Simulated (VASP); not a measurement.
# Nb (Fd-3m) in VASP: further runs, part 2 of 2

VASP 6.6.1.

## 6. Single point, PBE (27.39 Å³/atom)

This run uses another cell than the first one, of 27.39 Å³/atom.

File INCAR:

```
SYSTEM = Nb
PREC     = Accurate       ! precision mode
ENCUT    = 520            ! plane-wave cutoff, eV
EDIFF    = 1E-6           ! SCF threshold, eV
ISMEAR   = -1             ! smearing method
SIGMA    = 0.08           ! smearing width, eV
LREAL    = .FALSE.        ! projectors in reciprocal space
LASPH    = .TRUE.         ! aspherical terms in the spheres
NELM     = 80             ! most SCF steps
ALGO     = Normal         ! electronic algorithm
ISIF     = 2              ! what is computed and relaxed
LWAVE    = .FALSE.        ! write WAVECAR
LCHARG   = .TRUE.         ! write CHGCAR
GGA      = PE             ! functional
LELF     = .TRUE.         ! ELF
LVHAR    = .TRUE.       
NBANDS   = 20             ! bands
```

File KPOINTS:

```
Automatic mesh
0
G
  11 11 11
  0 0 0
```

File POSCAR:

```
Nb
1.0
    0.0000000000      3.0143044732      3.0143044732
    3.0143044732      0.0000000000      3.0143044732
    3.0143044732      3.0143044732      0.0000000000
Nb
2
Direct
    0.0000000000      0.0000000000      0.0000000000
    0.2500000000      0.2500000000      0.2500000000
```

Potentials or basis: VASP PAW PBE potentials, release 64 (Nb_sv).

The run is started by

```
$ cat potpaw_PBE.64/Nb_sv/POTCAR > POTCAR
$ mpirun -np 1 vasp_std > vasp.out
```

OUTCAR:

```text
SYSTEM = Nb
   PREC = Accurate
   ENCUT = 520
   EDIFF = 1E-6
   ISMEAR = -1
   LREAL = .FALSE.
   LASPH = .TRUE.
   NELM = 80
   ISIF = 2
   GGA = PE

 ion  position               nearest neighbor table
   1  0.000  0.000  0.000-   2 2.61   2 2.61   2 2.61   2 2.61
   2  0.250  0.250  0.250-   1 2.61   1 2.61   1 2.61   1 2.61

  LATTYP: Found a face centered cubic cell.
 ALAT       =     6.0286089464

  Lattice vectors:

 A1 = (   0.0000000000,   3.0143044732,   3.0143044732)
 A2 = (   3.0143044732,   0.0000000000,   3.0143044732)
 A3 = (   3.0143044732,   3.0143044732,   0.0000000000)

Analysis of symmetry for initial positions (statically):
=====================================================================
 Subroutine PRICEL returns:
 Original cell was already a primitive cell.

 Routine SETGRP: Setting up the symmetry group for a
 face centered cubic supercell.

 Subroutine GETGRP returns: Found 48 space group operations
 (whereof 24 operations were pure point group operations)
 out of a pool of 48 trial point group operations.

The static configuration has the point symmetry T_d .
 The point group associated with its full space group is O_h .

Analysis of symmetry for dynamics (positions and initial velocities):
=====================================================================
 Subroutine PRICEL returns:
 Original cell was already a primitive cell.

 Routine SETGRP: Setting up the symmetry group for a
 face centered cubic supercell.

 Subroutine GETGRP returns: Found 48 space group operations
 (whereof 24 operations were pure point group operations)
 out of a pool of 48 trial point group operations.

The dynamic configuration has the point symmetry T_d .
 The point group associated with its full space group is O_h .

[... 109 lines left out ...]
   NELECT =      26.0000    total number of electrons
   NUPDOWN=      -1.0000    fix difference up-down
   EMIN   =  10.00;   EMAX   =-10.00  energy-range for DOS
   EFERMI =   0.00;   METHOD = LEGACY
   ISMEAR =    -1;   SIGMA  =   0.08  broadening in eV -4-tet -1-fermi 0-gaus
   EFERMI_NEDOS =   21; number of points for ismear=-14 and -15
   IALGO  =     38    algorithm
   IMIX   =      4    mixing-type and parameters
     AMIX     =   0.40;   BMIX     =  1.00
     AMIX_MAG =   1.60;   BMIX_MAG =  1.00
  volume/ion in A,a.u.               =      27.39       184.82
  Fermi-wavevector in a.u.,A,eV,Ry     =   1.277033  2.413243 22.188566  1.630814
  Thomas-Fermi vector in A             =   2.409656
   LORBIT       =      0    0 simple, 1 ext, 2 COOP (PROOUT), +10 PAW based schemes
   GGA     = PE    functional components
   LHFCALC =     F    Hartree Fock is set to
   AEXX    =    0.0000 exact exchange contribution
   IVDW    =     0    specifies the selected vdW correction
   LEPSILON=     F    determine dielectric tensor
   LRPA    =     F    only Hartree local field effects (RPA)
 non-spin polarized calculation
  energy-cutoff  :      520.00
  volume of cell :       54.78
 maximum number of plane-waves:      1485
   NGX = 15   NGY = 15   NGZ = 15

 number of electron      25.9999997 magnetization

 Free energy of the ion-electron system (eV)
  ---------------------------------------------------
  ext. energy  EPLUGINS =         0.00000000
  ---------------------------------------------------
  free energy    TOTEN  =       -15.35627633 eV

  energy without entropy =      -15.27313017  energy(sigma->0) =      -15.31470325

 E-fermi :   6.0940     XC(G=0): -10.0505

 val. band max:        6.0927875468   @ k =  -0.4545   0.1818   0.0909
 cond. band min:       6.1155852346   @ k =  -0.4545   0.3636   0.0000
 fundamental gap:      0.0227976878
 Fermi energy:         6.0939738178

 k-point     1 :       0.0000    0.0000    0.0000
  band No.  band energies     occupation
      1     -48.3912      2.00000
      2     -47.8356      2.00000
      3     -24.7447      2.00000
      4     -24.7447      2.00000
      5     -24.7447      2.00000
      6     -23.7829      2.00000
[... 541 lines left out ...]
     19      11.1955      0.00000
     20      14.3440      0.00000

 [... further k-points ...]

------------------------ aborting loop because EDIFF is reached ----------------------------------------

  FORCE on cell =-STRESS in cart. coord.  units (eV):
  Direction    XX          YY          ZZ          XY          YZ          ZX
  --------------------------------------------------------------------------------------
  -------------------------------------------------------------------------------------
  Total       -1.1837474     -1.1837474     -1.1837474     -0.0000000      0.0000000      0.0000000
  in kB      -34.6240812    -34.6240812    -34.6240812     -0.0000000      0.0000000      0.0000000
  external PRESSURE =     -34.6240812 kB  Pullay stress =       0.0000000 kB

 VOLUME and BASIS-vectors are now :
 -----------------------------------------------------------------------------
  energy-cutoff  :      520.00
  volume of cell :       54.78
      direct lattice vectors                 reciprocal lattice vectors
     0.000000000  3.014304473  3.014304473    -0.165875745  0.165875745  0.165875745
     3.014304473  0.000000000  3.014304473     0.165875745 -0.165875745  0.165875745
     3.014304473  3.014304473  0.000000000     0.165875745  0.165875745 -0.165875745

 POSITION                                       TOTAL-FORCE (eV/Angst)
 -----------------------------------------------------------------------------------
      0.00000      0.00000      0.00000         0.000000      0.000000      0.000000
      1.50715      1.50715      1.50715        -0.000000     -0.000000     -0.000000
 -----------------------------------------------------------------------------------
    total drift:                               -0.000000      0.000000      0.000000

  FREE ENERGIE OF THE ION-ELECTRON SYSTEM (eV)
  ---------------------------------------------------
  free  energy   TOTEN  =       -15.3562763326 eV

  energy  without entropy=      -15.2731301721  energy(sigma->0) =      -15.31470325
```

stdout:

```text
POSCAR found type information on POSCAR Nb
 POSCAR found :  1 types and       2 ions
 scaLAPACK will be used
 LDA part: xc-table for (Slater+PW92), standard interpolation
 POSCAR, INCAR and KPOINTS ok, starting setup
 FFT: planning ... GRIDC
 FFT: planning ... GRID_SOFT
 FFT: planning ... GRID
 WAVECAR not read
 entering main loop
```

It took 73 s on 1 thread of Intel Xeon 8259CL, shared host; peak memory 0.2 GiB.

What came out:

```yaml
Free_energy: -15.3563 eV
Pressure: -3.5 GPa
Band_gap_on_the_k_mesh: zero (bands 13 and 14 overlap by 0.88 eV)
```

Levels at points of the mesh, in eV from the Fermi level:
```tsv
k point	band 11	band 12	band 13	band 14	band 15	band 16
(0.00, 0.00, 0.00)	-1.25	-0.49	-0.49	-0.49	1.81	1.81
```

Caveat: the cell stands under tension.

## 7. Summary

| cell | gap on the mesh (eV) | pressure (GPa) |
| --- | --- | --- |
| a = 4.096 Å, angles 60.0°, 2 atoms | none | 4.6 |
| a = 4.139 Å, angles 60.0°, 2 atoms | none | 2.1 |
| a = 4.181 Å, angles 60.0°, 2 atoms | none | 0.0 |
| a = 4.222 Å, angles 60.0°, 2 atoms | none | -1.9 |
| a = 4.263 Å, angles 60.0°, 2 atoms | none | -3.5 |

Alike in all rows: task single point; level PBE; potentials or basis VASP PAW PBE potentials, release 64 (Nb_sv); no spin polarisation; k mesh 11 × 11 × 11; cutoff (eV) 520; smearing fermi-dirac 0.08 eV.

Caveats: the cell stands under pressure (at least some runs); the cell stands under tension (at least some runs).

Absolute energies hang on the potentials; compare differences alone.

The gap in the log of VASP goes by the Fermi energy; the results here count the filled bands.